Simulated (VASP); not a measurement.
# I (Fm-3m) in VASP: further runs, part 3 of 3

VASP 6.6.1.

### Step 6. Electric field gradients, PBE (volume scaled by 1.03)

Input file INCAR:

```
PREC = Accurate ; ENCUT = 520
EDIFF = 1E-8 ; ISMEAR = -1
SIGMA = 0.08 ; LREAL = F
LASPH = T ; NELM = 100
ALGO = Normal ; ISIF = 2
LWAVE = F ; LCHARG = F
GGA = PE ; LEFG = T
NBANDS = 10
```

Input file KPOINTS:

```
regular mesh
0
Gamma
  14 14 14
```

Input file POSCAR:

```
I
1.0
    0.0000000000      2.6263417688      2.6263417688
    2.6263417688      0.0000000000      2.6263417688
    2.6263417688      2.6263417688      0.0000000000
I
1
Direct
    0.0000000000      0.0000000000      0.0000000000
```

Potentials or basis: VASP PAW PBE potentials, release 64 (I).

On the command line:

```console
$ cat potpaw_PBE.64/I/POTCAR > POTCAR
$ mpirun -np 1 vasp_std > vasp.out
```

OUTCAR:

```text
PREC = Accurate
   ENCUT = 520
   EDIFF = 1E-8
   ISMEAR = -1
   LREAL = F
   LASPH = T
   NELM = 100
   ISIF = 2
   GGA = PE

 ion  position               nearest neighbor table
   1  0.000  0.000  0.000-

  LATTYP: Found a face centered cubic cell.
 ALAT       =     5.2526835376

  Lattice vectors:

 A1 = (   0.0000000000,   2.6263417688,   2.6263417688)
 A2 = (   2.6263417688,   0.0000000000,   2.6263417688)
 A3 = (   2.6263417688,   2.6263417688,   0.0000000000)

Analysis of symmetry for initial positions (statically):
=====================================================================
 Subroutine PRICEL returns:
 Original cell was already a primitive cell.

 Routine SETGRP: Setting up the symmetry group for a
 face centered cubic supercell.

 Subroutine GETGRP returns: Found 48 space group operations
 (whereof 48 operations were pure point group operations)
 out of a pool of 48 trial point group operations.

The static configuration has the point symmetry O_h .

Analysis of symmetry for dynamics (positions and initial velocities):
=====================================================================
 Subroutine PRICEL returns:
 Original cell was already a primitive cell.

 Routine SETGRP: Setting up the symmetry group for a
 face centered cubic supercell.

 Subroutine GETGRP returns: Found 48 space group operations
 (whereof 48 operations were pure point group operations)
 out of a pool of 48 trial point group operations.

The dynamic configuration has the point symmetry O_h .

 Subroutine INISYM returns: Found 48 space group operations
 (whereof 48 operations are pure point group operations),
 and found     1 'primitive' translations

----------------------------------------------------------------------------------------

                                     Primitive cell

  volume of cell :      36.2313

  direct lattice vectors                    reciprocal lattice vectors
     0.000000000  2.626341769  2.626341769    -0.190378878  0.190378878  0.190378878
     2.626341769  0.000000000  2.626341769     0.190378878 -0.190378878  0.190378878
     2.626341769  2.626341769  0.000000000     0.190378878  0.190378878 -0.190378878

  length of vectors
     3.714208149  3.714208149  3.714208149     0.329745890  0.329745890  0.329745890

  position of ions in fractional coordinates (direct lattice)
     0.000000000  0.000000000  0.000000000

  ion indices of the primitive-cell ions
   primitive index   ion index
                 1           1

----------------------------------------------------------------------------------------

 KPOINTS: regular mesh

Automatic generation of k-mesh.
 Grid dimensions read from file:
 generate k-points for:   14   14   14

 Generating k-lattice:

  Cartesian coordinates                     Fractional coordinates (reciprocal lattice)
[... 62 lines left out ...]
   EDIFFG = 0.1E-06   stopping-criterion for IOM
   NSW    =      0    number of steps for IOM
   IBRION =     -1    ionic relax: 0-MD 1-quasi-New 2-CG
   NFREE  =      0    steps in history (QN), initial steepest desc. (CG)
   ISIF   =      2    stress and relaxation
   ISYM   =      2    0-nonsym 1-usesym 2-fastsym
   POTIM  = 0.5000    time-step for ionic-motion
   TEBEG  =    0.0;   TEEND  =   0.0 temperature during run
   PSTRESS=    0.0 pullay stress
   NELECT =       7.0000    total number of electrons
   NUPDOWN=      -1.0000    fix difference up-down
   EMIN   =  10.00;   EMAX   =-10.00  energy-range for DOS
   EFERMI =   0.00;   METHOD = LEGACY
   ISMEAR =    -1;   SIGMA  =   0.08  broadening in eV -4-tet -1-fermi 0-gaus
   EFERMI_NEDOS =   21; number of points for ismear=-14 and -15
   IALGO  =     38    algorithm
   IMIX   =      4    mixing-type and parameters
     AMIX     =   0.40;   BMIX     =  1.00
     AMIX_MAG =   1.60;   BMIX_MAG =  1.00
  volume/ion in A,a.u.               =      36.23       244.50
  Fermi-wavevector in a.u.,A,eV,Ry     =   0.946411  1.788457 12.186644  0.895693
  Thomas-Fermi vector in A             =   2.074406
   LORBIT       =      0    0 simple, 1 ext, 2 COOP (PROOUT), +10 PAW based schemes
   GGA     = PE    functional components
   LHFCALC =     F    Hartree Fock is set to
   AEXX    =    0.0000 exact exchange contribution
   IVDW    =     0    specifies the selected vdW correction
   LEPSILON=     F    determine dielectric tensor
   LRPA    =     F    only Hartree local field effects (RPA)
 non-spin polarized calculation
  energy-cutoff  :      520.00
  volume of cell :       36.23
 maximum number of plane-waves:       990
   NGX = 13   NGY = 13   NGZ = 13

 number of electron       7.0000000 magnetization

 Free energy of the ion-electron system (eV)
  ---------------------------------------------------
  ext. energy  EPLUGINS =         0.00000000
  ---------------------------------------------------
  free energy    TOTEN  =        -1.05260097 eV

  energy without entropy =       -1.01663657  energy(sigma->0) =       -1.03461877

 E-fermi :   4.0559     XC(G=0):  -8.9599

 val. band max:        4.0536718314   @ k =   0.2143   0.2143   0.0000
 cond. band min:       4.0901087928   @ k =  -0.2857   0.0714   0.0000
 fundamental gap:      0.0364369613
 Fermi energy:         4.0559164258

 k-point     1 :       0.0000    0.0000    0.0000
  band No.  band energies     occupation
      1      -9.1489      2.00000
      2       4.9834      0.00002
      3       4.9834      0.00002
      4       4.9834      0.00002
      5      11.0493      0.00000
      6      13.7138      0.00000
      7      13.7138      0.00000
      8      13.7138      0.00000
      9      15.9010      0.00000
     10      17.3386      0.00000
[... 287 lines left out ...]
 k-point    24 :       0.2857    0.1429    0.0000
  band No.  band energies     occupation
      1      -8.4692      2.00000
      2       2.1110      2.00000
      3       4.1187      0.62671
      4       4.1536      0.45555
      5      11.5603      0.00000
      6      12.7019      0.00000
      7      13.8582      0.00000
      8      15.0595      0.00000
      9      16.9346      0.00000
     10      17.9895      0.00000

 [... further k-points ...]
[... 5 lines left out ...]
  --------------------------------------------------------------------------------------
  -------------------------------------------------------------------------------------
  Total       -0.1412216     -0.1412216     -0.1412216      0.0000000      0.0000000      0.0000000
  in kB       -6.2449377     -6.2449377     -6.2449377      0.0000000      0.0000000      0.0000000
  external PRESSURE =      -6.2449377 kB  Pullay stress =       0.0000000 kB

 VOLUME and BASIS-vectors are now :
 -----------------------------------------------------------------------------
  energy-cutoff  :      520.00
  volume of cell :       36.23
      direct lattice vectors                 reciprocal lattice vectors
     0.000000000  2.626341769  2.626341769    -0.190378878  0.190378878  0.190378878
     2.626341769  0.000000000  2.626341769     0.190378878 -0.190378878  0.190378878
     2.626341769  2.626341769  0.000000000     0.190378878  0.190378878 -0.190378878

 POSITION                                       TOTAL-FORCE (eV/Angst)
 -----------------------------------------------------------------------------------
      0.00000      0.00000      0.00000        -0.000000      0.000000     -0.000000
 -----------------------------------------------------------------------------------
    total drift:                                0.000000      0.000000      0.000000

  FREE ENERGIE OF THE ION-ELECTRON SYSTEM (eV)
  ---------------------------------------------------
  free  energy   TOTEN  =        -1.0526009652 eV

  energy  without entropy=       -1.0166365661  energy(sigma->0) =       -1.03461877

 Electric field gradients (V/A^2)
---------------------------------------------------------------------
 ion       V_xx      V_yy      V_zz      V_xy      V_xz      V_yz
---------------------------------------------------------------------
   1       0.000    -0.000    -0.000     0.000     0.000     0.000
---------------------------------------------------------------------

 Electric field gradients after diagonalization (V/A^2)
 (convention: |V_zz| > |V_xx| > |V_yy|)
----------------------------------------------------------------------
 ion       V_xx      V_yy      V_zz     asymmetry (V_yy - V_xx)/ V_zz
----------------------------------------------------------------------
   1      -0.000    -0.000     0.000       0.000
----------------------------------------------------------------------

           NMR quadrupolar parameters

 Cq : quadrupolar parameter    Cq=e*Q*V_zz/h
 eta: asymmetry parameters     (V_yy - V_xx)/ V_zz
 Q  : nuclear electric quadrupole moment in mb (millibarn)
----------------------------------------------------------------------
 ion       Cq(MHz)       eta       Q (mb)
----------------------------------------------------------------------
   1       0.000       0.000       1.000
----------------------------------------------------------------------
```

Run time: 24 s. Hardware: 1 thread of Intel Xeon Platinum 8375C at 2.90GHz (Ice Lake), shared host; peak memory 0.18 GiB.

What came out:

| Quantity | Value |
| --- | --- |
| Free energy | -1.0526 eV |
| Pressure | -0.6 GPa |

Caveat: without QUAD_EFG the Cq values of the log hold for a quadrupole moment of 1 mb, not for the nuclei; spin-orbit coupling is left out, which moves the levels of the heavy elements; an odd number of electrons without spin polarisation forces a metal; a magnetic or distorted state may lie lower.

### Step 7. Summary

```csv
cell,gap on the mesh (eV),pressure (GPa)
"a = 3.603 Å, angles 60.0°, 1 atom",none,1.7
"a = 3.641 Å, angles 60.0°, 1 atom",none,0.8
"a = 3.678 Å, angles 60.0°, 1 atom",none,0.0
"a = 3.714 Å, angles 60.0°, 1 atom",none,-0.6
```

Alike in all rows: task electric field gradients; level PBE; potentials or basis VASP PAW PBE potentials, release 64 (I); no spin polarisation; k mesh 14 × 14 × 14; cutoff (eV) 520; smearing fermi-dirac 0.08 eV.

Caveats: spin-orbit coupling is left out, which moves the levels of the heavy elements; an odd number of electrons without spin polarisation forces a metal; a magnetic or distorted state may lie lower.

Total energies depend on the potentials used, so only differences within one code and one set of settings carry meaning.
